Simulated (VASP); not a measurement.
Here is a VASP 6.6.1 calculation.

Contents of INCAR:

```
PREC = Accurate
ENCUT = 500
EDIFF = 1E-6
ISMEAR = 0
SIGMA = 0.01
LREAL = False
LASPH = True
NELM = 200
ALGO = Normal
ISIF = 2
LWAVE = False
LCHARG = True
MAGMOM = 0 0 0 0 0 0
LORBIT = 11
LSORBIT = True
GGA_COMPAT = False
LORBMOM = True
GGA = PS
LVHAR = True
NBANDS = 20
```

Contents of KPOINTS:

```
Automatic mesh
0
Gamma
  10 10 10
```

The input POSCAR:

```
Si
1.0
   -0.0205219991      2.7233768499      2.7438988490
    2.7233768499     -0.0205219991      2.7438988490
    2.7028548507      2.7028548507      0.0000000000
Si
2
Direct
   -0.0009549072     -0.0009549072      0.0009549072
    0.2509549072      0.2509549072      0.2490450928
```

Potentials or basis: VASP PAW PBE potentials, release 64 (Si).

The run is started by

```sh
$ cat potpaw_PBE.64/Si/POTCAR > POTCAR
$ mpirun -np 1 vasp_ncl > vasp.out
```

Q: Predict the net moment.

A: 0.00 μB per cell.

Q: Estimate the pressure.

A: -1.2 GPa.

Moments on the atoms (μB; x, y, z):
```
Si  0.00 0.00 0.00
Si  0.00 0.00 0.00
```

Caveat: the PAW data sets were made with another functional, which shifts forces and pressure a little.

The PBEsol single point with spin-orbit coupling behind this (2 atoms in its input) took 5.8 min (wall time) on one MPI rank of virtual AMD Turin. The host was shared, so the time is rough.
